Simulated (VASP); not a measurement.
Crystal: Al.

```
CELL_PARAMETERS angstrom
2.61113 0.00000 0.00000
0.00000 2.61113 0.00000
0.00000 0.00000 2.61113
ATOMIC_POSITIONS crystal
Al 0.00000 0.00000 0.00000
```

This isn't the form of Al at room conditions, which is fcc.

```yaml
Program: VASP 6.6.1
Task: relaxation of cell and atoms
Functional: PBE
Potentials_or_basis: VASP PAW PBE potentials, release 64 (Al)
Cutoff: 500 eV
k_mesh: 16 × 16 × 16
Occupations: fermi-dirac, width 0.08 eV
Spin: no spin polarisation
```

At the start: pressure 9.3 GPa; volume 17.80 Å³/atom.

Task: Where does the relaxation end?

Result: Over 5 steps the energy falls by 61.3 meV/atom and the volume is 20.17 Å³/atom (+13.3 %); space group Pm-3m (No. 221, to 0.1 Å) before and after.

The path:
| step | energy change (eV) | largest force (eV/Å) | pressure (GPa) | volume (Å³) |
| --- | --- | --- | --- | --- |
| 1 | 0.0000 | 0.0000 | 9.28 | 17.80 |
| 2 | -0.0597 | 0.0000 | -1.14 | 20.60 |
| 3 | -0.0613 | 0.0000 | 0.05 | 20.15 |
| 4 | -0.0613 | 0.0000 | -0.09 | 20.20 |
| 5 | -0.0613 | 0.0000 | 0.00 | 20.17 |

Final structure:
```
Al
1.0
     2.72202    0.00000    0.00000
     0.00000    2.72202    0.00000
     0.00000    0.00000    2.72202
Al
1
Direct
  0.00000 0.00000 0.00000
```

Timing: the PBE cell relaxation behind this took 35 s (wall time) on one MPI rank of Intel Xeon 8481C. Launch command: `mpirun -np 1 vasp_std > vasp.out`. The host was shared with other jobs, which can slow a run.
